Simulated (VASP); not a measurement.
# Si64N (a cell with a defect) in VASP: single point with PBEsol

Aim: the single point of Si64N (a cell with a defect) with PBEsol.

Everything below comes from runs of VASP 6.6.1. Logs are shortened: lines on timing, memory, paths and dates and some standing lists are left out, and cuts for length are marked.

## (1) The cell of the first run

The cell holds a defect, 65 atoms: a = 10.866 Å, b = 10.866 Å, c = 10.866 Å, α = 90.00°, β = 90.00°, γ = 90.00°.

## (2) Single point, PBEsol, collinear spin

The input, INCAR:

```
SYSTEM = Si64N
PREC     = Accurate       ! precision mode
ENCUT    = 520            ! plane-wave cutoff, eV
EDIFF    = 1E-6           ! SCF threshold, eV
ISMEAR   = -1             ! smearing method
SIGMA    = 0.05           ! smearing width, eV
LREAL    = Auto         
LASPH    = .TRUE.         ! aspherical terms in the spheres
NELM     = 200            ! most SCF steps
ALGO     = Normal         ! electronic algorithm
ISIF     = 2              ! what is computed and relaxed
LWAVE    = .FALSE.        ! write WAVECAR
LCHARG   = .TRUE.         ! write CHGCAR
ISPIN    = 2              ! spin polarisation
MAGMOM   = 0 0 0 0 0 0 0 0.333 0 0 0 0 0 0 0 0.333 0 0 0 0 0 0 0 0 0 0.333 0 0 0 0 0 0 0 0 0 0 0 0 0 0 0 0 0.333 0 0 0 0 0 0 0 0 0 0 0 0 0 0 0 0 0 0.333 0 0 0 0.333 ! initial moments
LORBIT   = 11             ! projections on sites
GGA      = PS             ! functional
LELF     = .TRUE.         ! ELF
LVHAR    = .TRUE.       
NBANDS   = 172            ! bands
NELECT   = 260.0        
ISYM     = 0            
GGA_COMPAT= .FALSE.      
NCORE    = 4
```

The input, KPOINTS:

```
Automatic mesh
0
Gamma
  1 1 1
  0.25 0.25 0.25
```

The input, POSCAR:

```
Si64N
1.0
   10.8655790000      0.0000000000      0.0000000000
    0.0000000000     10.8655790000      0.0000000000
    0.0000000000      0.0000000000     10.8655790000
Si N
64 1
Direct
    0.9985100000      0.9985160000      0.0013070000
    0.0056410000      0.0053800000      0.4980290000
    0.9975380000      0.4979400000      0.0002890000
    0.9976890000      0.4991700000      0.5008980000
    0.4985110000      0.9973410000      0.9976810000
    0.4988790000      0.9979280000      0.5012230000
    0.4983810000      0.4983640000      0.0017440000
    0.4776810000      0.4791530000      0.4773140000
    0.1227930000      0.1242310000      0.1253200000
    0.1274530000      0.1267900000      0.6249570000
    0.1197160000      0.6268650000      0.1222800000
    0.1224950000      0.6243390000      0.6253470000
    0.6263070000      0.1199720000      0.1202930000
    0.6228810000      0.1239250000      0.6255640000
    0.6230200000      0.6240750000      0.1261110000
    0.6457090000      0.6430970000      0.6353970000
    0.2458440000      0.2460520000      0.9964170000
    0.2491770000      0.2496970000      0.4991800000
    0.2501220000      0.7501100000      0.0029180000
    0.2486470000      0.7460230000      0.4999300000
    0.7495700000      0.2510290000      0.0015030000
    0.7453710000      0.2484870000      0.4997370000
    0.7489120000      0.7494470000      0.0028280000
    0.7639790000      0.7656580000      0.5084440000
    0.3708710000      0.3703470000      0.1204540000
    0.3691950000      0.3735320000      0.6288860000
    0.3767320000      0.8745930000      0.1268110000
    0.3752260000      0.8708740000      0.6246860000
    0.8715050000      0.3780790000      0.1275410000
    0.8722030000      0.3739120000      0.6240950000
    0.8741880000      0.8742800000      0.1272800000
    0.8862260000      0.8880540000      0.6293880000
    0.2481860000      0.9980380000      0.2494810000
    0.2501370000      0.9975240000      0.7483770000
    0.2412070000      0.4935840000      0.2430770000
    0.2459540000      0.5004900000      0.7523860000
    0.7476670000      0.9981170000      0.2516490000
    0.7499180000      0.0020340000      0.7517770000
    0.7454760000      0.5010960000      0.2550890000
    0.7542170000      0.4974510000      0.7562470000
    0.3724450000      0.1213970000      0.3760260000
    0.3743730000      0.1233560000      0.8725820000
    0.3620220000      0.6240570000      0.3613650000
    0.3723930000      0.6232740000      0.8781530000
    0.8729130000      0.1248880000      0.3743970000
    0.8744090000      0.1258250000      0.8772790000
    0.8706410000      0.6262900000      0.3807320000
    0.8757130000      0.6282820000      0.8761620000
    0.9965290000      0.2494550000      0.2492620000
    0.9974520000      0.2479850000      0.7484880000
    0.9967130000      0.7469280000      0.2528640000
    0.0020150000      0.7524870000      0.7517050000
    0.4934560000      0.2392850000      0.2423160000
    0.4993240000      0.2500460000      0.7502190000
    0.5010090000      0.7489070000      0.2531380000
    0.4970460000      0.7476180000      0.7546020000
    0.1209760000      0.3731460000      0.3754150000
    0.1210400000      0.3736600000      0.8736750000
    0.1243510000      0.8729370000      0.3739830000
    0.1267240000      0.8757440000      0.8773920000
    0.6210820000      0.3608420000      0.3625040000
    0.6236390000      0.3749790000      0.8761510000
    0.6264210000      0.8733410000      0.3797750000
    0.6262540000      0.8733630000      0.8739830000
    0.5943390000      0.5736840000      0.5065710000
```

Potentials or basis: VASP PAW PBE potentials, release 64 (Si, N).

Run with:

```bash
> cat potpaw_PBE.64/Si/POTCAR potpaw_PBE.64/N/POTCAR > POTCAR
> mpirun -np 4 vasp_std > vasp.out
```

OUTCAR:

```text
SYSTEM = Si64N
   PREC = Accurate
   ENCUT = 520
   EDIFF = 1E-6
   ISMEAR = -1
   LREAL = Auto
   LASPH = .TRUE.
   NELM = 200
   ISIF = 2
   ISPIN = 2
   LORBIT = 11
   GGA = PS
   NELECT = 260.0
   ISYM = 0

 ion  position               nearest neighbor table
   1  0.999  0.999  0.001-   9 2.35  31 2.35  60 2.35  46 2.36
   2  0.006  0.005  0.498-  32 2.31  10 2.32  59 2.36  45 2.36
   3  0.998  0.498  0.000-  11 2.34  29 2.34  58 2.35  48 2.36
   4  0.998  0.499  0.501-  30 2.35  12 2.35  47 2.35  57 2.35
   5  0.499  0.997  0.998-  13 2.34  27 2.34  42 2.35  64 2.36
   6  0.499  0.998  0.501-  63 2.34  28 2.35  14 2.35  41 2.35
   7  0.498  0.498  0.002-  62 2.35  25 2.35  44 2.35  15 2.35
   8  0.478  0.479  0.477-  65 1.66  26 2.33  61 2.37  43 2.38  16 3.08
   9  0.123  0.124  0.125-  17 2.35   1 2.35  49 2.36  33 2.36
  10  0.127  0.127  0.625-   2 2.32  18 2.32  50 2.35  34 2.36
  11  0.120  0.627  0.122-   3 2.34  19 2.34  51 2.35  35 2.36
  12  0.122  0.624  0.625-  20 2.34  36 2.35   4 2.35  52 2.35
  13  0.626  0.120  0.120-   5 2.34  21 2.34  53 2.35  37 2.35
  14  0.623  0.124  0.626-  22 2.34  54 2.35   6 2.35  38 2.35
  15  0.623  0.624  0.126-  55 2.35  39 2.35  23 2.35   7 2.35
  16  0.646  0.643  0.635-  65 1.69  24 2.31  56 2.36  40 2.37   8 3.08
  17  0.246  0.246  0.996-  25 2.34   9 2.35  42 2.35  58 2.35
  18  0.249  0.250  0.499-  10 2.32  26 2.34  41 2.35  57 2.36
  19  0.250  0.750  0.003-  11 2.34  44 2.35  60 2.35  27 2.35
  20  0.249  0.746  0.500-  12 2.34  43 2.35  28 2.36  59 2.37
  21  0.750  0.251  0.002-  13 2.34  46 2.35  29 2.35  62 2.35
  22  0.745  0.248  0.500-  14 2.34  61 2.35  45 2.36  30 2.36
[... 40 lines left out ...]
  63  0.626  0.873  0.380-   6 2.34  37 2.35  24 2.36  55 2.36
  64  0.626  0.873  0.874-  56 2.35  38 2.35   5 2.36  23 2.36
  65  0.594  0.574  0.507-   8 1.66  16 1.69

IMPORTANT INFORMATION: All symmetrisations will be switched off!
NOSYMM: (Re-)initialisation of all symmetry stuff for point group C_1.

----------------------------------------------------------------------------------------

                                     Primitive cell

  volume of cell :    1282.7990

  direct lattice vectors                    reciprocal lattice vectors
    10.865579000  0.000000000  0.000000000     0.092033752  0.000000000  0.000000000
     0.000000000 10.865579000  0.000000000     0.000000000  0.092033752  0.000000000
     0.000000000  0.000000000 10.865579000     0.000000000  0.000000000  0.092033752

  length of vectors
    10.865579000 10.865579000 10.865579000     0.092033752  0.092033752  0.092033752

  position of ions in fractional coordinates (direct lattice)
     0.998510000  0.998516000  0.001307000
     0.005641000  0.005380000  0.498029000
     0.997538000  0.497940000  0.000289000
     0.997689000  0.499170000  0.500898000
     0.498511000  0.997341000  0.997681000
     0.498879000  0.997928000  0.501223000
[... 57 lines left out ...]
     0.626254000  0.873363000  0.873983000
[... 168 lines left out ...]
 E-fermi :   5.5471     XC(G=0):  -9.5716

 val. band max:        5.5338613880   @ k =   0.2500   0.2500   0.2500
 cond. band min:       5.5509596665   @ k =   0.2500  -0.2500   0.2500
 fundamental gap:      0.0170982785
 Fermi energy:         5.5470534825

 spin component 1

 k-point     1 :       0.2500    0.2500    0.2500
  band No.  band energies     occupation
      1      -9.4484      1.00000
      2      -5.9667      1.00000
      3      -5.4663      1.00000
      4      -5.4592      1.00000
      5      -5.3408      1.00000
      6      -4.9552      1.00000
[... 569 lines left out ...]
    141       7.6173      0.00000
    142       7.6476      0.00000
 Fermi energy:         5.5470534825

 spin component 2

 k-point     1 :       0.2500    0.2500    0.2500
  band No.  band energies     occupation
      1      -9.4229      1.00000
      2      -5.9661      1.00000
      3      -5.4659      1.00000
      4      -5.4587      1.00000
      5      -5.3401      1.00000
      6      -4.9548      1.00000
[... 569 lines left out ...]
    141       7.6179      0.00000
    142       7.6483      0.00000
 [bands above 142 left out]

------------------------ aborting loop because EDIFF is reached ----------------------------------------

  FORCE on cell =-STRESS in cart. coord.  units (eV):
  Direction    XX          YY          ZZ          XY          YZ          ZX
  --------------------------------------------------------------------------------------
  -------------------------------------------------------------------------------------
  Total       -2.4289366     -2.7389424     -4.0190840      7.3102995      2.8459471      1.7555386
  in kB       -3.0336686     -3.4208565     -5.0197148      9.1303438      3.5545022      2.1926148
  external PRESSURE =      -3.8247466 kB  Pullay stress =       0.0000000 kB

 VOLUME and BASIS-vectors are now :
 -----------------------------------------------------------------------------
  energy-cutoff  :      520.00
  volume of cell :     1282.80
      direct lattice vectors                 reciprocal lattice vectors
    10.865579000  0.000000000  0.000000000     0.092033752  0.000000000  0.000000000
     0.000000000 10.865579000  0.000000000     0.000000000  0.092033752  0.000000000
     0.000000000  0.000000000 10.865579000     0.000000000  0.000000000  0.092033752

 POSITION                                       TOTAL-FORCE (eV/Angst)
 -----------------------------------------------------------------------------------
     10.84939     10.84945      0.01420         0.022410      0.044799      0.003542
      0.06129      0.05846      5.41137         0.022585      0.056184     -0.093632
     10.83883      5.41041      0.00314        -0.020357      0.230340     -0.108727
     10.84047      5.42377      5.44255         0.017812      0.039486     -0.004562
      5.41661     10.83669     10.84038         0.129272      0.012285     -0.081463
      5.42061     10.84307      5.44608         0.018906      0.034865      0.000464
[... 57 lines left out ...]
      6.80461      9.48959      9.49633        -0.129907     -0.008328      0.107475
      6.45784      6.23341      5.50419         0.137555      0.187264      0.292259
 -----------------------------------------------------------------------------------
    total drift:                               -0.019143     -0.020943      0.005131

  FREE ENERGIE OF THE ION-ELECTRON SYSTEM (eV)
  ---------------------------------------------------
  free  energy   TOTEN  =      -380.3234364976 eV

  energy  without entropy=     -380.1943915223  energy(sigma->0) =     -380.25891401

 total charge

# of ion       s       p       d       tot
------------------------------------------
    1        0.752   0.934   0.000   1.686
    2        0.754   0.944   0.000   1.698
    3        0.755   0.934   0.000   1.688
    4        0.752   0.936   0.000   1.688
    5        0.755   0.933   0.000   1.688
    6        0.752   0.936   0.000   1.688
[... 57 lines left out ...]
   64        0.754   0.929   0.000   1.683
   65        1.272   2.515   0.000   3.787
--------------------------------------------------
tot         49.511  62.328   0.000 111.839

 magnetization (x)

# of ion       s       p       d       tot
------------------------------------------
    1        0.000   0.000   0.000   0.000
    2        0.000   0.000   0.000   0.000
    3        0.000   0.000   0.000   0.000
    4       -0.000  -0.000   0.000  -0.000
    5        0.000   0.000   0.000   0.000
    6        0.000  -0.000   0.000  -0.000
[... 57 lines left out ...]
   64        0.000   0.000   0.000   0.000
   65        0.001   0.017   0.000   0.017
--------------------------------------------------
tot          0.002   0.030   0.000   0.032
```

Run time: 33 min. Hardware: 4 MPI ranks of AMD EPYC 7R43 (Zen 3), shared host; peak memory 0.65 GiB.

Results:

| Quantity | Value |
| --- | --- |
| Free energy | -380.3234 eV |
| Largest force | 0.373 eV/Å |
| Net moment | 0.06 μB per cell |
| Valence electrons inside the program's atomic spheres | Si 1.69, 1.70, 1.71, 1.68 (each value once); N 3.79 |

Forces on the atoms (eV/Å):
```
Si   0.022  0.045  0.004
Si   0.023  0.056 -0.094
Si  -0.020  0.230 -0.109
Si   0.018  0.039 -0.005
Si   0.129  0.012 -0.081
Si   0.019  0.035  0.000
Si   0.004  0.023 -0.001
Si  -0.073 -0.007 -0.318
Si  -0.027 -0.044  0.023
Si  -0.043 -0.068  0.033
Si   0.050 -0.251  0.071
Si  -0.023 -0.021  0.024
Si  -0.156 -0.003  0.070
Si  -0.011 -0.035  0.017
Si  -0.006 -0.036  0.011
Si  -0.026 -0.197  0.063
Si   0.052  0.061 -0.045
Si   0.034  0.089  0.035
Si   0.021  0.046 -0.001
Si   0.012  0.072 -0.074
Si   0.013  0.047  0.002
Si   0.062  0.041 -0.057
Si   0.010  0.026 -0.077
Si  -0.003 -0.013 -0.152
Si   0.001 -0.005  0.086
Si  -0.016 -0.104 -0.072
Si  -0.020 -0.059  0.015
Si  -0.055 -0.041  0.003
Si  -0.040 -0.048  0.033
Si  -0.042 -0.052 -0.001
Si  -0.044 -0.066  0.011
Si   0.001 -0.024  0.026
Si   0.019  0.027  0.011
Si   0.023  0.054 -0.026
Si  -0.060  0.202 -0.145
Si   0.040  0.049 -0.017
Si   0.036  0.032 -0.029
Si   0.011  0.041  0.011
Si  -0.004 -0.006 -0.018
Si  -0.039  0.264 -0.085
Si  -0.025 -0.028 -0.011
Si  -0.026 -0.050  0.068
Si   0.046 -0.217  0.167
Si  -0.020 -0.067 -0.011
Si  -0.026 -0.044  0.073
Si  -0.046 -0.027  0.005
Si  -0.029 -0.026  0.023
Si   0.065 -0.191  0.127
Si   0.023  0.051  0.000
Si   0.038  0.066 -0.025
Si   0.004  0.057 -0.023
Si   0.009  0.000  0.002
Si   0.134 -0.033 -0.139
Si   0.005  0.044 -0.005
Si  -0.006 -0.003  0.006
Si   0.217  0.092 -0.088
Si   0.001 -0.033  0.002
Si  -0.029 -0.053  0.068
Si  -0.029 -0.046  0.084
Si  -0.021 -0.048 -0.015
Si  -0.133  0.067  0.132
Si  -0.023 -0.045  0.009
Si  -0.025 -0.057  0.007
Si  -0.130 -0.008  0.107
N    0.138  0.187  0.292
```

Caveat: the cell carries a net charge on a neutralising background, which shifts energy and pressure; the cell is charged against a uniform background, so pressure and absolute levels hang on convention; the PAW data sets were made with another functional, which shifts forces and pressure a little.
